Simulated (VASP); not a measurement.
Wanted: the native input for a VASP 6.6.1 run.

```
Task                   : single point
Functional             : PBE
Potentials or basis    : VASP PAW PBE potentials, release 64 (Nb_sv, C)
Cutoff                 : 600 eV
k mesh                 : 6 × 6 × 6
Occupations            : gaussian, width 0.1 eV
Spin                   : no spin polarisation
Dipole correction      : no
Further INCAR settings : ALGO = Normal; EDIFF = 1e-06; NBANDS = 18
```

The structure of NbC2 lies in POSCAR:

```
NbC2
1.0
   -1.5327443070      2.2854473684      2.2974705824
    1.5327443070     -2.2854473684      2.2974705824
    1.5327443070      2.2854473684     -2.2974705824
Nb C
1 2
Direct
    0.0000000000      0.0000000000      0.0000000000
    0.3529280964      0.8529280964      0.5000000000
    0.6470719036      0.1470719036      0.5000000000
```

One way to write it, as run:

INCAR

```
SYSTEM = NbC2
PREC     = Accurate       ! precision mode
ENCUT    = 600            ! plane-wave cutoff, eV
EDIFF    = 1E-6           ! SCF threshold, eV
ISMEAR   = 0              ! smearing method
SIGMA    = 0.1            ! smearing width, eV
LREAL    = .FALSE.        ! projectors in reciprocal space
LASPH    = .TRUE.         ! aspherical terms in the spheres
NELM     = 120            ! most SCF steps
ALGO     = Normal         ! electronic algorithm
ISIF     = 2              ! what is computed and relaxed
LWAVE    = .FALSE.        ! write WAVECAR
LCHARG   = .FALSE.        ! write CHGCAR
GGA      = PE             ! functional
NBANDS   = 18             ! bands
GGA_COMPAT= .FALSE.
```

KPOINTS

```
regular mesh
0
G
  6 6 6
  0 0 0
```

Potentials or basis: VASP PAW PBE potentials, release 64 (Nb_sv, C).

Launch:

```console
$ cat potpaw_PBE.64/Nb_sv/POTCAR potpaw_PBE.64/C/POTCAR > POTCAR
$ mpirun -np 1 vasp_std > vasp.out
```

Results of the run:

```
Pressure               : -0.7 GPa
Largest force          : 0.175 eV/Å
Band gap on the k mesh : zero (an odd number of electrons rules out a gap without spin polarisation)
```

Caveat: the k points lie up to 0.41 Å⁻¹ apart, too coarse for converged energies and pressures of a metal; an odd number of electrons without spin polarisation forces a metal; a magnetic or distorted state may lie lower.

It took 38 s on 1 thread of Intel Xeon 8481C (shared host), peak memory 0.18 GiB.
